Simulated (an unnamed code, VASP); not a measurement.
Fe in VASP and in the unnamed code

The input INCAR:

```
SYSTEM = Fe
ALGO = Normal
EDIFF = 1E-6
ENCUT = 690
GGA_COMPAT = .FALSE.
ISIF = 2
ISMEAR = 0
ISPIN = 2
LASPH = .TRUE.
LCHARG = .FALSE.
LMAXMIX = 4
LORBIT = 11
LREAL = .FALSE.
LWAVE = .FALSE.
MAGMOM = 2.48
NBANDS = 18
NELM = 200
PREC = Accurate
SIGMA = 0.05
```

File KPOINTS:

```
k-points
0
G
  22 22 22
  0 0 0
```

Contents of POSCAR:

```
Fe
1.0
   -1.3932011820      1.3932011820      1.3932011820
    1.3932011820     -1.3932011820      1.3932011820
    1.3932011820      1.3932011820     -1.3932011820
Fe
1
Direct
    0.0000000000      0.0000000000      0.0000000000
```

Input for the unnamed code:

```yaml
crystal:
  lattice:
    - [-1.393201182, 1.393201182, 1.393201182]
    - [1.393201182, -1.393201182, 1.393201182]
    - [1.393201182, 1.393201182, -1.393201182]
  atoms:
    - { symbol: Fe, position: [0.0, 0.0, 0.0], spin: 2.48 }
basis:
  ecutwfc: 420
  ecutrho_ratio: 4
kpoints:
  mp_grid: { grid: [22, 22, 22] }
hamiltonian:
  xc: lda
scf:
  occupations: { method: gaussian, width: 0.05 }
output:
  forces: true
  stress: true
  eigenvalues: true
  populations: true
magnetization:
  spin_polarized: true
```

Alike in both runs: task single point; functional LDA; k mesh 22 × 22 × 22; occupations gaussian, width 0.05 eV; collinear spin.

|  | VASP | unnamed code |
| --- | --- | --- |
| version | VASP 6.6.1 | unnamed code |
| potentials or method | VASP PAW LDA potentials, release 64 (Fe_sv) | scalar-relativistic, plane waves, PAW |
| plane-wave cutoff (eV) | 690 | 420 |
| valence electrons in the cell | 16 | 16 |

The unnamed code gave:

```
gap on the k mesh at the Fermi level (eV)                     : none
pressure (GPa)                                                : -7.9
net moment per atom (μB)                                      : 2.11
size of the moment on the site where the two differ most (μB) : 2.12
```

Estimate VASP's values.

gap on the k mesh at the Fermi level (eV): none; pressure (GPa): -10.9; net moment per atom (μB): 2.03; size of the moment on the site where the two differ most (μB): 1.99.

LDA's correlation is that of Perdew and Zunger in VASP and of Perdew and Wang (1992) in the unnamed code. Site moments also hang on the region over which each program counts them. A gap of «none» marks a metal or a gap that the smearing closes.

How long it took:

|  | VASP | unnamed code |
| --- | --- | --- |
| wall time | not given | 12 s |
| run on | 1 core | 1 thread |
| processor | Intel Xeon Platinum 8259CL (Skylake/Cascade Lake) | Intel Xeon Platinum 8259CL (Skylake/Cascade Lake) |
| launch command | `mpirun -np 1 vasp_std > vasp.out` | `dft run input.yaml --threads 1 --pin off --max-ram 2560MiB --backend cpu --events-out ev --progress --plain --runs-dir out` |

Each time is that of a single run on a shared host, so it is rough. A run may also have computed things that aren't shown. The unnamed code was a development build.
